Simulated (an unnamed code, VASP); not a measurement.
# YbRu3 in VASP and in the unnamed code

File INCAR:

```
SYSTEM = YbRu3
  PREC = Accurate
  ENCUT = 690
  EDIFF = 1E-6
  ISMEAR = 0
  SIGMA = 0.05
  LREAL = .FALSE.
  LASPH = .TRUE.
  NELM = 300
  ALGO = All
  ISIF = 2
  LWAVE = .FALSE.
  LCHARG = .TRUE.
  GGA = PS
  LVHAR = .TRUE.
  NBANDS = 41
  GGA_COMPAT = .FALSE.
  LMAXMIX = 6
  ISEARCH = 1
  KPAR = 4
```

File KPOINTS:

```
regular mesh
0
G
  8 8 8
  0 0 0
```

File POSCAR:

```
YbRu3
1.0
    4.0014744057      0.0000000000      0.0000000000
    0.0000000000      4.0014744057      0.0000000000
    0.0000000000      0.0000000000      4.0014744057
Yb Ru
1 3
Direct
    0.0000000000      0.0000000000      0.0000000000
    0.0000000000      0.5000000000      0.5000000000
    0.5000000000      0.5000000000      0.0000000000
    0.5000000000      0.0000000000      0.5000000000
```

Input for the unnamed code:

```yaml
crystal:
  lattice:
    - [4.0014744057, 0.0, 0.0]
    - [0.0, 4.0014744057, 0.0]
    - [0.0, 0.0, 4.0014744057]
  atoms:
    - { symbol: Yb, position: [0.0, 0.0, 0.0] }
    - { symbol: Ru, position: [0.0, 0.5, 0.5] }
    - { symbol: Ru, position: [0.5, 0.5, 0.0] }
    - { symbol: Ru, position: [0.5, 0.0, 0.5] }
basis:
  ecutwfc: 420
  ecutrho_ratio: 4
kpoints:
  mp_grid: { grid: [8, 8, 8] }
hamiltonian:
  xc: pbesol
scf:
  occupations: { method: gaussian, width: 0.05 }
output:
  forces: true
  stress: true
  eigenvalues: true
  populations: true
  hubbard: { sites: [{ species: Yb, l: f }] }
```

Alike in both runs: task single point; functional PBEsol; k mesh 8 × 8 × 8; occupations gaussian, width 0.05 eV; no spin polarisation.

|  | VASP | unnamed code |
| --- | --- | --- |
| version | VASP 6.6.1 | unnamed code |
| potentials or method | VASP PAW PBE potentials, release 64 (Yb, Ru_pv) | scalar-relativistic, plane waves, PAW |
| plane-wave cutoff (eV) | 690 | 420 |
| valence electrons in the cell | 66 | 72 |

The unnamed code gave:

- gap on the k mesh at the Fermi level (eV): none
- pressure (GPa): -8.2

Question: What did VASP give for the same quantities?

Answer: gap on the k mesh at the Fermi level (eV): none; pressure (GPa): -7.8.

VASP's potentials were made for PBE, not for PBEsol. A gap of «none» marks a metal or a gap that the smearing closes. VASP's potentials hold 66 valence electrons a cell and the unnamed code's 72, so a difference there can come from the potentials and not from the codes.

Neither program's run includes spin-orbit coupling.

Run times:

- unnamed code: 4.5 s of wall time on 2 threads of an Arm Neoverse V1, started by `dft run input.yaml --threads 2 --pin off --max-ram 2662MiB --backend cpu --events-out ev --progress --plain --runs-dir out`.

Each run was timed once on a shared host, so it is rough. A time includes anything else that the run computed. The unnamed code was a development build. These times show the scale of the cost.
